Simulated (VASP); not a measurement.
A run of VASP 6.6.1 is set up as follows.

INCAR

```
SYSTEM = BaHf2O5
PREC = Accurate ; ENCUT = 600
EDIFF = 1E-6 ; ISMEAR = 0
SIGMA = 0.15 ; LREAL = .False.
LASPH = .True. ; NELM = 120
ALGO = Normal ; ISIF = 2
LWAVE = .False. ; LCHARG = .False.
GGA = PE ; NBANDS = 40
GGA_COMPAT = .False.
```

KPOINTS

```
Automatic mesh
0
Gamma
  3 3 3
  0 0 0
```

The input POSCAR:

```
BaHf2O5
1.0
    2.0951144146     -6.7054457855      0.0000000000
    2.0951144146      6.7054457855      0.0000000000
    0.0000000000      0.0000000000      4.1070737663
Ba Hf O
1 2 5
Direct
    0.0000000000      0.0000000000      0.0000000000
    0.3427081070      0.6572918930      0.5000000000
    0.6572918930      0.3427081070      0.5000000000
    0.3619728738      0.6380271262      0.0000000000
    0.8204776226      0.1795223774      0.5000000000
    0.6380271262      0.3619728738      0.0000000000
    0.1795223774      0.8204776226      0.5000000000
    0.5000000000      0.5000000000      0.5000000000
```

Potentials or basis: VASP PAW PBE potentials, release 64 (Ba_sv, Hf_pv, O).

Run with:

```bash
$ cat potpaw_PBE.64/Ba_sv/POTCAR potpaw_PBE.64/Hf_pv/POTCAR potpaw_PBE.64/O/POTCAR > POTCAR
$ mpirun -np 1 vasp_std > vasp.out
```

(1) What does it give for the pressure?

(2) What does it give for the largest force?

## Answers

(1) -1.4 GPa.

(2) 0.133 eV/Å.

Caveat: the k points lie up to 0.52 Å⁻¹ apart; the cell differs from its parent crystal (built by hand: sheared double-perovskite slab, A-site-deficient (Cmmm, No. 65)).

Run time: the PBE single point behind this (8 atoms in its input) took 62 s (wall time) on one MPI rank of Intel Xeon 8481C. The host was shared with other jobs, which can slow a run.
